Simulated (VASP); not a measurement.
# Al2GaP3 (P6/mmm) in VASP: notebook

Al2GaP3 is run at these levels: PBE; tasks: single point.

Program: VASP 6.6.1. These are calculated values, not measurements. Logs are shortened: lines on timing, memory, paths and dates and some standing lists are left out, and cuts for length are marked.

### Step 1. The cell of the first run

It takes space group P6/mmm (No. 191, hexagonal). The conventional cell has a = 4.843 Å, b = 4.843 Å, c = 5.035 Å, α = 90.00°, β = 90.00°, γ = 120.00°. Al (site symmetry -6m2) has 3 Al at 2.80 Å and 3 Ga at 2.80 Å and 6 P at 2.88 Å within 3.7 Å. Within 3.7 Å of Ga (site symmetry 6/mmm) lie 6 Al at 2.80 Å and 12 P at 3.49 Å. Within 3.2 Å of P (site symmetry mmm) lie 4 P at 2.42 Å and 4 Al at 2.88 Å.

The cell was generated, and may not be a known phase.

### Step 2. Single point, PBE

Contents of INCAR:

```
PREC = Accurate
ENCUT = 500
EDIFF = 1E-6
ISMEAR = 0
SIGMA = 0.2
LREAL = F
LASPH = T
NELM = 120
ALGO = Normal
ISIF = 2
LWAVE = F
LCHARG = F
GGA = PE
NBANDS = 26
GGA_COMPAT = F
```

Contents of KPOINTS:

```
Automatic mesh
0
Gamma
  3 3 4
```

Contents of POSCAR:

```
Al2GaP3
1.0
    4.8434043318      0.0000000000      0.0000000000
   -2.4217021659      4.1945111921      0.0000000000
    0.0000000000      0.0000000000      5.0348644074
Al Ga P
2 1 3
Direct
    0.3333333333      0.6666666667      0.5000000000
    0.6666666667      0.3333333333      0.5000000000
    0.0000000000      0.0000000000      0.5000000000
    0.5000000000      0.0000000000      0.0000000000
    0.0000000000      0.5000000000      0.0000000000
    0.5000000000      0.5000000000      0.0000000000
```

Potentials or basis: VASP PAW PBE potentials, release 64 (Al, Ga_d, P).

Run with:

```
$ cat potpaw_PBE.64/Al/POTCAR potpaw_PBE.64/Ga_d/POTCAR potpaw_PBE.64/P/POTCAR > POTCAR
$ mpirun -np 1 vasp_std > vasp.out
```

OUTCAR:

```text
PREC = Accurate
   ENCUT = 500
   EDIFF = 1E-6
   ISMEAR = 0
   LREAL = F
   LASPH = T
   NELM = 120
   ISIF = 2
   GGA = PE

 ion  position               nearest neighbor table
   1  0.333  0.667  0.500-   2 2.80   3 2.80   2 2.80   3 2.80   3 2.80   2 2.80   4 2.88   4 2.88
                             5 2.88   5 2.88   6 2.88   6 2.88
   2  0.667  0.333  0.500-   1 2.80   3 2.80   1 2.80   3 2.80   3 2.80   1 2.80   4 2.88   4 2.88
                             5 2.88   5 2.88   6 2.88   6 2.88
   3  0.000  0.000  0.500-   1 2.80   2 2.80   1 2.80   2 2.80   2 2.80   1 2.80
   4  0.500  0.000  0.000-   5 2.42   6 2.42   6 2.42   5 2.42   1 2.88   2 2.88   1 2.88   2 2.88

   5  0.000  0.500  0.000-   4 2.42   4 2.42   6 2.42   6 2.42   1 2.88   2 2.88   1 2.88   2 2.88

   6  0.500  0.500  0.000-   4 2.42   4 2.42   5 2.42   5 2.42   1 2.88   2 2.88   1 2.88   2 2.88

  LATTYP: Found a hexagonal cell.
 ALAT       =     4.8434043318
 C/A-ratio  =     1.0395300624

  Lattice vectors:

 A1 = (   4.8434043318,   0.0000000000,   0.0000000000)
 A2 = (  -2.4217021659,   4.1945111921,   0.0000000000)
 A3 = (   0.0000000000,   0.0000000000,   5.0348644074)

Analysis of symmetry for initial positions (statically):
=====================================================================
 Subroutine PRICEL returns:
 Original cell was already a primitive cell.

 Routine SETGRP: Setting up the symmetry group for a
 hexagonal supercell.

 Subroutine GETGRP returns: Found 24 space group operations
 (whereof 24 operations were pure point group operations)
 out of a pool of 24 trial point group operations.

The static configuration has the point symmetry D_6h.

Analysis of symmetry for dynamics (positions and initial velocities):
=====================================================================
 Subroutine PRICEL returns:
 Original cell was already a primitive cell.

 Routine SETGRP: Setting up the symmetry group for a
 hexagonal supercell.

 Subroutine GETGRP returns: Found 24 space group operations
 (whereof 24 operations were pure point group operations)
 out of a pool of 24 trial point group operations.

The dynamic configuration has the point symmetry D_6h.

 Subroutine INISYM returns: Found 24 space group operations
 (whereof 24 operations are pure point group operations),
 and found     1 'primitive' translations

----------------------------------------------------------------------------------------

                                     Primitive cell

  volume of cell :     102.2869

  direct lattice vectors                    reciprocal lattice vectors
     4.843404332  0.000000000  0.000000000     0.206466347  0.119203401  0.000000000
    -2.421702166  4.194511192  0.000000000     0.000000000  0.238406802  0.000000000
     0.000000000  0.000000000  5.034864407     0.000000000  0.000000000  0.198615081

  length of vectors
     4.843404332  4.843404332  5.034864407     0.238406802  0.238406802  0.198615081

  position of ions in fractional coordinates (direct lattice)
     0.333333333  0.666666667  0.500000000
     0.666666667  0.333333333  0.500000000
     0.000000000  0.000000000  0.500000000
     0.500000000  0.000000000  0.000000000
     0.000000000  0.500000000  0.000000000
     0.500000000  0.500000000  0.000000000

  ion indices of the primitive-cell ions
   primitive index   ion index
                 1           1
                 2           2
                 3           3
                 4           4
                 5           5
                 6           6

----------------------------------------------------------------------------------------

 KPOINTS: Automatic mesh

Automatic generation of k-mesh.
 Grid dimensions read from file:
 generate k-points for:    3    3    4

 Generating k-lattice:

  Cartesian coordinates                     Fractional coordinates (reciprocal lattice)
     0.068822116  0.039734467  0.000000000     0.333333333  0.000000000  0.000000000
     0.000000000  0.079468934  0.000000000     0.000000000  0.333333333  0.000000000
     0.000000000  0.000000000  0.049653770     0.000000000  0.000000000  0.250000000

  Length of vectors
     0.079468934  0.079468934  0.049653770

  Shift w.r.t. Gamma in fractional coordinates (k-lattice)
     0.000000000  0.000000000  0.000000000

 Subroutine IBZKPT returns following result:
 ===========================================

 Found      9 irreducible k-points:

 Following reciprocal coordinates:
            Coordinates               Weight
  0.000000  0.000000  0.000000      1.000000
  0.333333  0.000000  0.000000      6.000000
  0.333333  0.333333  0.000000      2.000000
  0.000000  0.000000  0.250000      2.000000
  0.333333  0.000000  0.250000     12.000000
  0.333333  0.333333  0.250000      4.000000
  0.000000  0.000000  0.500000      1.000000
  0.333333  0.000000  0.500000      6.000000
  0.333333  0.333333  0.500000      2.000000
   k-points           NKPTS =      9   k-points in BZ     NKDIM =      9   number of bands    NBANDS=     26
   number of dos      NEDOS =    301   number of ions     NIONS =      6
   total plane-waves  NPLWV =  51840
   dimension x,y,z NGX =    36 NGY =   36 NGZ =   40
   dimension x,y,z NGXF=    72 NGYF=   72 NGZF=   80
   ions per type =               2   1   3
   NGX,Y,Z   is equivalent  to a cutoff of  12.36, 12.36, 13.21 a.u.
   NGXF,Y,Z  is equivalent  to a cutoff of  24.71, 24.71, 26.42 a.u.
 SYSTEM =  unknown system
   PREC   = accura    normal or accurate (medium, high low for compatibility)
   ISTART =      0    job   : 0-new  1-cont  2-samecut
   ICHARG =      2    charge: 1-file 2-atom 10-const
   ISPIN  =      1    spin polarized calculation?
   LNONCOLLINEAR =      F non collinear calculations
   LSORBIT =      F    spin-orbit coupling
   LASPH  =      T    aspherical Exc in radial PAW
   ENCUT  =  500.0 eV  36.75 Ry    6.06 a.u.   8.83  8.83  9.18*2*pi/ulx,y,z
   NELM   =    120;   NELMIN=  2; NELMDL= -5     # of ELM steps
   EDIFF  = 0.1E-05   stopping-criterion for ELM
   LREAL  =      F    real-space projection
   EDIFFG = 0.1E-04   stopping-criterion for IOM
   NSW    =      0    number of steps for IOM
   IBRION =     -1    ionic relax: 0-MD 1-quasi-New 2-CG
   NFREE  =      0    steps in history (QN), initial steepest desc. (CG)
   ISIF   =      2    stress and relaxation
   ISYM   =      2    0-nonsym 1-usesym 2-fastsym
   POTIM  = 0.5000    time-step for ionic-motion
   TEBEG  =    0.0;   TEEND  =   0.0 temperature during run
   PSTRESS=    0.0 pullay stress
   NELECT =      34.0000    total number of electrons
   NUPDOWN=      -1.0000    fix difference up-down
   EMIN   =  10.00;   EMAX   =-10.00  energy-range for DOS
   EFERMI =   0.00;   METHOD = LEGACY
   ISMEAR =     0;   SIGMA  =   0.20  broadening in eV -4-tet -1-fermi 0-gaus
   EFERMI_NEDOS =   21; number of points for ismear=-14 and -15
   IALGO  =     38    algorithm
   IMIX   =      4    mixing-type and parameters
     AMIX     =   0.40;   BMIX     =  1.00
     AMIX_MAG =   1.60;   BMIX_MAG =  1.00
  volume/ion in A,a.u.               =      17.05       115.04
  Fermi-wavevector in a.u.,A,eV,Ry     =   1.134039  2.143022 17.497686  1.286044
  Thomas-Fermi vector in A             =   2.270742
   LORBIT       =      0    0 simple, 1 ext, 2 COOP (PROOUT), +10 PAW based schemes
   GGA     = PE    functional components
   LHFCALC =     F    Hartree Fock is set to
   AEXX    =    0.0000 exact exchange contribution
   IVDW    =     0    specifies the selected vdW correction
   LEPSILON=     F    determine dielectric tensor
   LRPA    =     F    only Hartree local field effects (RPA)
 non-spin polarized calculation
 Gauss-broadening in eV      SIGMA  =   0.20
  energy-cutoff  :      500.00
  volume of cell :      102.29
 maximum number of plane-waves:      2622
 NGX is ok and might be reduce to    36

 number of electron      33.9999992 magnetization

 Free energy of the ion-electron system (eV)
  ---------------------------------------------------
  ext. energy  EPLUGINS =         0.00000000
  ---------------------------------------------------
  free energy    TOTEN  =       -25.97995794 eV

  energy without entropy =      -25.95416872  energy(sigma->0) =      -25.96706333

 E-fermi :   7.4108     XC(G=0): -10.5051

 val. band max:        7.2412146896   @ k =   0.3333   0.0000   0.2500
 cond. band min:       7.5878212305   @ k =   0.0000   0.0000   0.0000
 fundamental gap:      0.3466065409
 Fermi energy:         7.4107610194

 k-point     1 :       0.0000    0.0000    0.0000
  band No.  band energies     occupation
      1      -7.4966      2.00000
      2      -7.4479      2.00000
      3      -7.4479      2.00000
      4      -7.4222      2.00000
      5      -7.4222      2.00000
      6      -7.4131      2.00000
[... 18 lines left out ...]
     25      12.1429      0.00000
     26      12.1429      0.00000

 k-point     2 :       0.3333    0.0000    0.0000
  band No.  band energies     occupation
      1      -7.4897      2.00000
      2      -7.4512      2.00000
      3      -7.4487      2.00000
      4      -7.4260      2.00000
      5      -7.4147      2.00000
      6      -6.6869      2.00000
[... 18 lines left out ...]
     25      13.0332      0.00000
     26      14.1052      0.00000

 k-point     3 :       0.3333    0.3333    0.0000
  band No.  band energies     occupation
      1      -7.4866      2.00000
      2      -7.4510      2.00000
      3      -7.4510      2.00000
      4      -7.4201      2.00000
      5      -7.4201      2.00000
      6      -5.5109      2.00000
[... 137 lines left out ...]
 k-point     8 :       0.3333    0.0000    0.5000
  band No.  band energies     occupation
      1      -7.4877      2.00000
      2      -7.4685      2.00000
      3      -7.4511      2.00000
      4      -7.4230      2.00000
      5      -7.4143      2.00000
      6      -6.4572      2.00000
[... 18 lines left out ...]
     25      11.8891      0.00000
     26      12.4368      0.00000

 k-point     9 :       0.3333    0.3333    0.5000
  band No.  band energies     occupation
      1      -7.4843      2.00000
      2      -7.4604      2.00000
      3      -7.4604      2.00000
      4      -7.4176      2.00000
      5      -7.4176      2.00000
      6      -5.3199      2.00000
[... 18 lines left out ...]
     25      10.8538      0.00000
     26      11.5525      0.00000

------------------------ aborting loop because EDIFF is reached ----------------------------------------

  FORCE on cell =-STRESS in cart. coord.  units (eV):
  Direction    XX          YY          ZZ          XY          YZ          ZX
  --------------------------------------------------------------------------------------
  -------------------------------------------------------------------------------------
  Total       -0.3214309     -0.3214309      0.0113640      0.0000000      0.0000000      0.0000000
  in kB       -5.0347549     -5.0347549      0.1780013      0.0000000      0.0000000      0.0000000
  external PRESSURE =      -3.2971695 kB  Pullay stress =       0.0000000 kB

 VOLUME and BASIS-vectors are now :
 -----------------------------------------------------------------------------
  energy-cutoff  :      500.00
  volume of cell :      102.29
      direct lattice vectors                 reciprocal lattice vectors
     4.843404332  0.000000000  0.000000000     0.206466347  0.119203401  0.000000000
    -2.421702166  4.194511192  0.000000000     0.000000000  0.238406802  0.000000000
     0.000000000  0.000000000  5.034864407     0.000000000  0.000000000  0.198615081

 POSITION                                       TOTAL-FORCE (eV/Angst)
 -----------------------------------------------------------------------------------
     -0.00000      2.79634      2.51743        -0.000000      0.000000      0.000000
      2.42170      1.39817      2.51743         0.000000     -0.000000      0.000000
      0.00000      0.00000      2.51743         0.000000      0.000000      0.000000
      2.42170      0.00000      0.00000         0.000000      0.000000      0.000000
     -1.21085      2.09726      0.00000         0.000000      0.000000      0.000000
      1.21085      2.09726      0.00000         0.000000      0.000000      0.000000
 -----------------------------------------------------------------------------------
    total drift:                                0.000000     -0.000000     -0.000000

  FREE ENERGIE OF THE ION-ELECTRON SYSTEM (eV)
  ---------------------------------------------------
  free  energy   TOTEN  =       -25.9799579367 eV

  energy  without entropy=      -25.9541687229  energy(sigma->0) =      -25.96706333
```

It took 33 s on 1 thread of Intel Xeon 8481C, shared host; peak memory 0.21 GiB.

Results:

| Quantity | Value |
| --- | --- |
| Free energy | -25.9800 eV |
| Pressure | -0.3 GPa |
| Band gap on the k mesh | zero (bands 17 and 18 overlap by 2.31 eV) |

Caveat: the k points lie up to 0.50 Å⁻¹ apart, too coarse for converged energies and pressures of a metal.

### Step 3. Single point, PBE

This run uses another cell than the first one, of 26.71 Å³/atom.

Contents of INCAR:

```
PREC = Accurate ; ENCUT = 500
EDIFF = 1E-6 ; ISMEAR = 0
SIGMA = 0.2 ; LREAL = F
LASPH = T ; NELM = 120
ALGO = Normal ; ISIF = 2
LWAVE = F ; LCHARG = F
GGA = PE ; NBANDS = 26
GGA_COMPAT = F
```

Contents of KPOINTS:

```
Automatic mesh
0
Gamma
  5 5 2
```

Contents of POSCAR:

```
Al2GaP3
1.0
    4.3745075380      0.0000000000      0.0000000000
   -2.1872537690      3.7884346570      0.0000000000
    0.0000000000      0.0000000000      9.6692537673
Al Ga P
2 1 3
Direct
    0.0000000000      0.0000000000      0.7595567535
    0.0000000000      0.0000000000      0.2404432465
    0.0000000000      0.0000000000      0.5000000000
    0.3333333333      0.6666666667      0.0000000000
    0.6666666667      0.3333333333      0.0000000000
    0.0000000000      0.0000000000      0.0000000000
```

Potentials or basis: VASP PAW PBE potentials, release 64 (Al, Ga_d, P).

Run with:

```
$ cat potpaw_PBE.64/Al/POTCAR potpaw_PBE.64/Ga_d/POTCAR potpaw_PBE.64/P/POTCAR > POTCAR
$ mpirun -np 1 vasp_std > vasp.out
```

OUTCAR:

```text
PREC = Accurate
   ENCUT = 500
   EDIFF = 1E-6
   ISMEAR = 0
   LREAL = F
   LASPH = T
   NELM = 120
   ISIF = 2
   GGA = PE

 ion  position               nearest neighbor table
   1  0.000  0.000  0.760-   6 2.32   3 2.51
   2  0.000  0.000  0.240-   6 2.32   3 2.51
   3  0.000  0.000  0.500-   1 2.51   2 2.51
   4  0.333  0.667  0.000-   6 2.53   5 2.53   5 2.53   6 2.53   6 2.53   5 2.53
   5  0.667  0.333  0.000-   6 2.53   4 2.53   4 2.53   6 2.53   6 2.53   4 2.53
   6  0.000  0.000  0.000-   1 2.32   2 2.32   4 2.53   5 2.53   5 2.53   4 2.53   5 2.53   4 2.53

  LATTYP: Found a hexagonal cell.
 ALAT       =     4.3745075380
 C/A-ratio  =     2.2103639514

  Lattice vectors:

 A1 = (   4.3745075380,   0.0000000000,   0.0000000000)
 A2 = (  -2.1872537690,   3.7884346570,   0.0000000000)
 A3 = (   0.0000000000,   0.0000000000,   9.6692537673)

Analysis of symmetry for initial positions (statically):
=====================================================================
 Subroutine PRICEL returns:
 Original cell was already a primitive cell.
[... 165 lines left out ...]

 val. band max:        3.6201682691   @ k =   0.4000  -0.0000   0.5000
 cond. band min:       3.6298072560   @ k =   0.4000   0.2000   0.0000
 fundamental gap:      0.0096389869
 Fermi energy:         3.6223835225

 k-point     1 :       0.0000    0.0000    0.0000
  band No.  band energies     occupation
      1     -11.7503      2.00000
      2     -11.7101      2.00000
      3     -11.6888      2.00000
      4     -11.6888      2.00000
      5     -11.6731      2.00000
      6     -11.6731      2.00000
[... 279 lines left out ...]
     25       7.5279      0.00000
     26       7.5583      0.00000

------------------------ aborting loop because EDIFF is reached ----------------------------------------

  FORCE on cell =-STRESS in cart. coord.  units (eV):
  Direction    XX          YY          ZZ          XY          YZ          ZX
  --------------------------------------------------------------------------------------
  -------------------------------------------------------------------------------------
  Total       -0.0348184     -0.0348184      0.4664467      0.0000000      0.0000000      0.0000000
  in kB       -0.3481266     -0.3481266      4.6637010      0.0000000      0.0000000      0.0000000
  external PRESSURE =       1.3224826 kB  Pullay stress =       0.0000000 kB

 VOLUME and BASIS-vectors are now :
 -----------------------------------------------------------------------------
  energy-cutoff  :      500.00
  volume of cell :      160.24
      direct lattice vectors                 reciprocal lattice vectors
     4.374507538  0.000000000  0.000000000     0.228597160  0.131980632  0.000000000
    -2.187253769  3.788434657  0.000000000     0.000000000  0.263961264  0.000000000
     0.000000000  0.000000000  9.669253767     0.000000000  0.000000000  0.103420597

 POSITION                                       TOTAL-FORCE (eV/Angst)
 -----------------------------------------------------------------------------------
      0.00000      0.00000      7.34435        -0.000000      0.000000      0.017920
      0.00000      0.00000      2.32491        -0.000000     -0.000000     -0.017920
      0.00000      0.00000      4.83463         0.000000     -0.000000      0.000000
     -0.00000      2.52562      0.00000         0.000000     -0.000000      0.000000
      2.18725      1.26281      0.00000         0.000000     -0.000000      0.000000
      0.00000      0.00000      0.00000         0.000000     -0.000000      0.000000
 -----------------------------------------------------------------------------------
    total drift:                               -0.000000      0.000000      0.000000

  FREE ENERGIE OF THE ION-ELECTRON SYSTEM (eV)
  ---------------------------------------------------
  free  energy   TOTEN  =       -21.4329432452 eV

  energy  without entropy=      -21.3538165028  energy(sigma->0) =      -21.39337987
```

Wall time 34 s (1 thread of Intel Xeon (Emerald Rapids), shared host); peak memory 0.26 GiB.

Results:

```
Free energy            : -21.4329 eV
Pressure               : 0.1 GPa
Largest force          : 0.018 eV/Å
Band gap on the k mesh : zero (bands 17 and 18 overlap by 0.95 eV)
```

Forces in eV/Å, atoms in the order of the input:
```
Al   0.000  0.000  0.018
Al   0.000  0.000 -0.018
Ga   0.000  0.000  0.000
P    0.000  0.000  0.000
P    0.000  0.000  0.000
P    0.000  0.000  0.000
```

Stress tensor (GPa, compression positive):
```
-0.03  0.00  0.00
 0.00 -0.03  0.00
 0.00  0.00  0.47
```

The gap in the log of VASP goes by the Fermi energy; the results here count the filled bands.